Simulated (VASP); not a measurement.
Input of a VASP 6.6.1 run:

File INCAR:

```
  PREC = Accurate
  ENCUT = 500
  EDIFF = 1E-7
  ISMEAR = 0
  SIGMA = 0.15
  LREAL = F
  LASPH = T
  NELM = 120
  ALGO = Normal
  ISIF = 3
  LWAVE = F
  LCHARG = F
  GGA = PE
  IBRION = 2
  NSW = 36
  EDIFFG = -0.08
  GGA_COMPAT = F
  NELMIN = 4
```

The input KPOINTS:

```
Automatic mesh
0
Gamma
  3 3 3
```

Contents of POSCAR:

```
MoH6
1.0
    4.4921549200      0.0000000000      0.0000000000
   -2.2460774600      3.8903202800      0.0000000000
    0.0000000000      0.0000000000      4.1628270000
H Mo
6 1
Direct
    0.6688615100      0.6688615100      0.2607338700
    0.0000000000      0.6688615100      0.7392661300
    0.6688615100      0.0000000000      0.7392661300
    0.3311384900      0.3311384900      0.7392661300
    0.0000000000      0.3311384900      0.2607338700
    0.3311384900      0.0000000000      0.2607338700
    0.0000000000      0.0000000000      0.0000000000
```

Potentials or basis: VASP PAW PBE potentials, release 64 (H, Mo_sv).

Command:

```sh
$ cat potpaw_PBE.64/H/POTCAR potpaw_PBE.64/Mo_sv/POTCAR > POTCAR
$ mpirun -np 1 vasp_std > vasp.out
```

(1) Predict the band gap on the k mesh.

(2) Estimate the space group after relaxing (to 0.1 Å).

(3) Estimate the relaxed volume.

Results:

(1) zero (filled and empty bands touch).

(2) P6/mmm (No. 191).

(3) 4.82 Å³/atom.

Caveat: the k points lie up to 0.70 Å⁻¹ apart in the final cell; the volume moved by over 15 % at a fixed basis, so the end points are rough.

The PBE cell relaxation behind this (7 atoms in its input) took 2.9 min of wall time on one MPI rank of Intel Xeon 8481C. The host was shared with other jobs.
